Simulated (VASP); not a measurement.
# Sn2TeAs2 (C2/m) in VASP: notebook

Runs on Sn2TeAs2. Level: PBE. Tasks: single point.

All numbers are computed with VASP 6.6.1; they aren't measurements. Logs are shortened: lines on timing, memory, paths and dates and some standing lists are left out, and cuts for length are marked.

## (1) The cell of the first run

It takes space group C2/m (No. 12, monoclinic). Conventional cell: a = 6.049 Å, b = 5.792 Å, c = 7.883 Å, α = 90.00°, β = 93.64°, γ = 90.00°. Sn (site symmetry m) has 5 As at 2.79 to 3.26 Å and 1 Te at 3.12 Å within 3.7 Å. Within 3.8 Å of Te (site symmetry 2/m) lie 2 As at 2.85 Å and 2 Sn at 3.12 Å. Within 3.7 Å of As (site symmetry m) lie 5 Sn at 2.79 to 3.26 Å and 1 Te at 2.85 Å.

The cell was generated, and may not be a known phase.

## (2) Single point, PBE

The input, INCAR:

```
SYSTEM = Sn2TeAs2
PREC = Accurate
ENCUT = 500
EDIFF = 1E-6
ISMEAR = 0
SIGMA = 0.1
LREAL = .False.
LASPH = .True.
NELM = 120
ALGO = Normal
ISIF = 2
LWAVE = .False.
LCHARG = .True.
GGA = PE
LELF = .True.
LVHAR = .True.
NBANDS = 30
GGA_COMPAT = .False.
```

The input, KPOINTS:

```
Automatic mesh
0
Gamma
  4 4 2
  0 0 0
```

The input, POSCAR:

```
Sn2TeAs2
1.0
    3.0244371071     -2.8962300678      0.0326356013
    3.0244371071      2.8962300678      0.0326356013
   -0.5846598436      0.0000000000      7.8613389905
Sn Te As
2 1 2
Direct
    0.7277884564      0.7277884564      0.8235267584
    0.2722115436      0.2722115436      0.1764732416
    0.0000000000      0.0000000000      0.5000000000
    0.2658222420      0.2658222420      0.8117769756
    0.7341777580      0.7341777580      0.1882230244
```

Potentials or basis: VASP PAW PBE potentials, release 64 (Sn_d, Te, As).

The run is started by

```sh
> cat potpaw_PBE.64/Sn_d/POTCAR potpaw_PBE.64/Te/POTCAR potpaw_PBE.64/As/POTCAR > POTCAR
> mpirun -np 1 vasp_std > vasp.out
```

OUTCAR:

```text
SYSTEM = Sn2TeAs2
   PREC = Accurate
   ENCUT = 500
   EDIFF = 1E-6
   ISMEAR = 0
   LREAL = .False.
   LASPH = .True.
   NELM = 120
   ISIF = 2
   GGA = PE

 ion  position               nearest neighbor table
   1  0.728  0.728  0.824-   4 2.79   5 2.87   4 2.91   4 2.91   3 3.12   4 3.26
   2  0.272  0.272  0.176-   5 2.79   4 2.87   5 2.91   5 2.91   3 3.12   5 3.26
   3  0.000  0.000  0.500-   4 2.85   5 2.85   1 3.12   2 3.12
   4  0.266  0.266  0.812-   1 2.79   3 2.85   2 2.87   1 2.91   1 2.91   1 3.26
   5  0.734  0.734  0.188-   2 2.79   3 2.85   1 2.87   2 2.91   2 2.91   2 3.26

  LATTYP: Found a base centered monoclinic cell.
 ALAT       =     6.0492263629
 B/A-ratio  =     0.9575538735
 C/A-ratio  =     1.3031501158
 COS(beta)  =    -0.0634020960

  Lattice vectors:

 A1 = (   3.0244371071,  -2.8962300678,   0.0326356013)
 A2 = (   3.0244371071,   2.8962300678,   0.0326356013)
 A3 = (  -0.5846598436,   0.0000000000,   7.8613389905)

Analysis of symmetry for initial positions (statically):
=====================================================================
 Subroutine PRICEL returns:
 Original cell was already a primitive cell.

 Routine SETGRP: Setting up the symmetry group for a
 base centered monoclinic supercell.

 Subroutine GETGRP returns: Found  4 space group operations
 (whereof  4 operations were pure point group operations)
 out of a pool of  4 trial point group operations.

The static configuration has the point symmetry C_2h.

Analysis of symmetry for dynamics (positions and initial velocities):
=====================================================================
 Subroutine PRICEL returns:
 Original cell was already a primitive cell.

 Routine SETGRP: Setting up the symmetry group for a
 base centered monoclinic supercell.

 Subroutine GETGRP returns: Found  4 space group operations
 (whereof  4 operations were pure point group operations)
 out of a pool of  4 trial point group operations.

The dynamic configuration has the point symmetry C_2h.

 Subroutine INISYM returns: Found  4 space group operations
 (whereof  4 operations are pure point group operations),
 and found     1 'primitive' translations

----------------------------------------------------------------------------------------

                                     Primitive cell

  volume of cell :     137.8328

  direct lattice vectors                    reciprocal lattice vectors
[... 84 lines left out ...]
   EDIFFG = 0.1E-04   stopping-criterion for IOM
   NSW    =      0    number of steps for IOM
   IBRION =     -1    ionic relax: 0-MD 1-quasi-New 2-CG
   NFREE  =      0    steps in history (QN), initial steepest desc. (CG)
   ISIF   =      2    stress and relaxation
   ISYM   =      2    0-nonsym 1-usesym 2-fastsym
   POTIM  = 0.5000    time-step for ionic-motion
   TEBEG  =    0.0;   TEEND  =   0.0 temperature during run
   PSTRESS=    0.0 pullay stress
   NELECT =      44.0000    total number of electrons
   NUPDOWN=      -1.0000    fix difference up-down
   EMIN   =  10.00;   EMAX   =-10.00  energy-range for DOS
   EFERMI =   0.00;   METHOD = LEGACY
   ISMEAR =     0;   SIGMA  =   0.10  broadening in eV -4-tet -1-fermi 0-gaus
   EFERMI_NEDOS =   21; number of points for ismear=-14 and -15
   IALGO  =     38    algorithm
   IMIX   =      4    mixing-type and parameters
     AMIX     =   0.40;   BMIX     =  1.00
     AMIX_MAG =   1.60;   BMIX_MAG =  1.00
  volume/ion in A,a.u.               =      27.57       186.03
  Fermi-wavevector in a.u.,A,eV,Ry     =   1.118858  2.114335 17.032354  1.251843
  Thomas-Fermi vector in A             =   2.255492
   LORBIT       =      0    0 simple, 1 ext, 2 COOP (PROOUT), +10 PAW based schemes
   GGA     = PE    functional components
   LHFCALC =     F    Hartree Fock is set to
   AEXX    =    0.0000 exact exchange contribution
   IVDW    =     0    specifies the selected vdW correction
   LEPSILON=     F    determine dielectric tensor
   LRPA    =     F    only Hartree local field effects (RPA)
 non-spin polarized calculation
 Gauss-broadening in eV      SIGMA  =   0.10
  energy-cutoff  :      500.00
  volume of cell :      137.83
 maximum number of plane-waves:      3514
 NGX is ok and might be reduce to    32

 number of electron      44.0000011 magnetization

 Free energy of the ion-electron system (eV)
  ---------------------------------------------------
  ext. energy  EPLUGINS =         0.00000000
  ---------------------------------------------------
  free energy    TOTEN  =       -20.11595751 eV

  energy without entropy =      -20.10627629  energy(sigma->0) =      -20.11111690

 E-fermi :   5.7357     XC(G=0):  -9.6211

 val. band max:        5.6842536852   @ k =   0.5000   0.2500   0.5000
 cond. band min:       5.7424577319   @ k =  -0.2500   0.2500   0.0000
 fundamental gap:      0.0582040467
 Fermi energy:         5.7357230031

 k-point     1 :       0.0000    0.0000    0.0000
  band No.  band energies     occupation
      1     -15.7577      2.00000
      2     -15.7395      2.00000
      3     -15.7302      2.00000
      4     -15.7222      2.00000
      5     -15.7211      2.00000
      6     -15.7211      2.00000
[... 451 lines left out ...]
     29      12.5633      0.00000
     30      13.2722      0.00000

------------------------ aborting loop because EDIFF is reached ----------------------------------------

  FORCE on cell =-STRESS in cart. coord.  units (eV):
  Direction    XX          YY          ZZ          XY          YZ          ZX
  --------------------------------------------------------------------------------------
  -------------------------------------------------------------------------------------
  Total       -0.0350078     -0.0248016     -0.0364029      0.0000000      0.0000000      0.0106245
  in kB       -0.4069332     -0.2882952     -0.4231497      0.0000000      0.0000000      0.1234994
  external PRESSURE =      -0.3727927 kB  Pullay stress =       0.0000000 kB

 VOLUME and BASIS-vectors are now :
 -----------------------------------------------------------------------------
  energy-cutoff  :      500.00
  volume of cell :      137.83
      direct lattice vectors                 reciprocal lattice vectors
     3.024437107 -2.896230068  0.032635601     0.165187453 -0.172638219  0.012285244
     3.024437107  2.896230068  0.032635601     0.165187453  0.172638219  0.012285244
    -0.584659844  0.000000000  7.861338991    -0.001371520  0.000000000  0.127102791

 POSITION                                       TOTAL-FORCE (eV/Angst)
 -----------------------------------------------------------------------------------
      3.92082      0.00000      6.52153         0.007076      0.000000      0.000765
      1.54340      0.00000      1.40508        -0.007076      0.000000     -0.000765
     -0.29233      0.00000      3.93067         0.000000      0.000000      0.000000
      1.13331      0.00000      6.39900        -0.009784      0.000000      0.031778
      4.33090      0.00000      1.52761         0.009784      0.000000     -0.031778
 -----------------------------------------------------------------------------------
    total drift:                                0.000000      0.000000      0.000000

  FREE ENERGIE OF THE ION-ELECTRON SYSTEM (eV)
  ---------------------------------------------------
  free  energy   TOTEN  =       -20.1159575099 eV

  energy  without entropy=      -20.1062762894  energy(sigma->0) =      -20.11111690
```

stdout:

```text
POSCAR found type information on POSCAR SnTeAs
 POSCAR found :  3 types and       5 ions
 scaLAPACK will be used
 LDA part: xc-table for (Slater+PW92), standard interpolation
 POSCAR, INCAR and KPOINTS ok, starting setup
 FFT: planning ... GRIDC
 FFT: planning ... GRID_SOFT
 FFT: planning ... GRID
 WAVECAR not read
 entering main loop
```

Run time: 66 s. Hardware: 1 thread of Intel Xeon 8481C, shared host; peak memory 0.26 GiB.

What came out:

* Free energy: -20.1160 eV
* Pressure: 0.0 GPa
* Largest force: 0.033 eV/Å
* Band gap on the k mesh: zero (bands 22 and 23 overlap by 1.62 eV)

Forces on the atoms (eV/Å):
```
Sn   0.007  0.000  0.001
Sn  -0.007  0.000 -0.001
Te   0.000  0.000  0.000
As  -0.010  0.000  0.032
As   0.010  0.000 -0.032
```

Levels at points of the mesh, in eV from the Fermi level:
```tsv
k point	band 18	band 19	band 20	band 21	band 22	band 23	band 24	band 25	band 26	band 27
(0.00, 0.00, 0.00)	-2.77	-1.99	-1.90	-1.71	-0.49	-0.21	3.21	3.50	4.21	4.40
(0.50, 0.00, 0.00)	-1.30	-0.93	-0.86	-0.54	0.38	0.52	1.16	1.73	2.01	2.04
(0.50, 0.50, 0.00)	-4.37	-3.88	-3.62	-1.69	-1.18	0.47	1.62	2.65	4.34	4.37
(0.00, 0.00, 0.50)	-2.60	-1.74	-1.36	-0.51	-0.23	0.13	1.96	2.11	3.04	4.70
(0.50, 0.00, 0.50)	-2.39	-1.24	-1.00	-0.66	0.60	0.84	1.30	1.55	1.96	3.05
(0.50, 0.50, 0.50)	-4.23	-2.84	-2.65	-1.98	-1.71	-1.02	1.16	2.26	3.80	5.43
```

Caveat: the k points lie up to 0.40 Å⁻¹ apart, too coarse for converged energies and pressures of a metal; spin-orbit coupling is left out, which moves the levels of the heavy elements.

(Part 1 of 2 ends here.)

The gap in the log of VASP goes by the Fermi energy; the results here count the filled bands.